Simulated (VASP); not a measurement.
# Hf: single point with PBE

The system is Hf.

```
Hf
1.0
     3.19670    0.00000    0.00000
    -1.59835    2.76842    0.00000
     0.00000    0.00000    5.05780
Hf
2
Direct
  0.65665 0.32817 0.75114
  0.33231 0.66191 0.24986
```

This cell differs from its parent crystal: atoms moved at random.

```json
{
 "Program": "VASP 6.6.1",
 "Task": "single point",
 "Functional": "PBE",
 "Potentials or basis": "VASP PAW PBE potentials, release 64 (Hf_pv)",
 "Cutoff": "400 eV",
 "k mesh": "8 × 8 × 5",
 "Occupations": "methfessel-paxton, width 0.1 eV",
 "Spin": "no spin polarisation"
}
```

```json
{"Pressure": "0.5 GPa", "Largest force": "0.070 eV/Å", "Band gap on the k mesh": "zero (bands 10 and 11 overlap by 1.42 eV)"}
```

Forces on the atoms (eV/Å):
```
Hf   0.068  0.003 -0.015
Hf  -0.068 -0.003  0.015
```

Stress tensor (GPa, compression positive):
```
 0.41 -0.24 -0.01
-0.24  0.43  0.00
-0.01  0.00  0.58
```

Levels at points of the mesh, in eV from the Fermi level:
```
           k point  band 7  band 8  band 9  band 10  band 11  band 12  band 13  band 14
(0.00, 0.00, 0.00)   -7.46   -3.79    0.55     1.08     1.12     1.36     1.89     1.95
(0.50, 0.00, 0.00)   -3.47   -2.82   -2.36    -0.87     0.69     0.88     1.63     5.83
(0.00, 0.50, 0.00)   -3.43   -2.83   -2.31    -0.89     0.71     0.78     1.59     5.80
(0.50, 0.50, 0.00)   -3.40   -2.83   -2.27    -0.90     0.69     0.72     1.56     5.78
```

Wall time 58 s on 1 thread of Intel(R) Xeon(R) Platinum 8259CL CPU @ 2.50GHz (Skylake/Cascade Lake), on a shared host, peak memory 0.19 GiB.

Caveat: the cell differs from its parent crystal (atoms moved at random); spin-orbit coupling is left out, which moves the levels of the heavy elements.
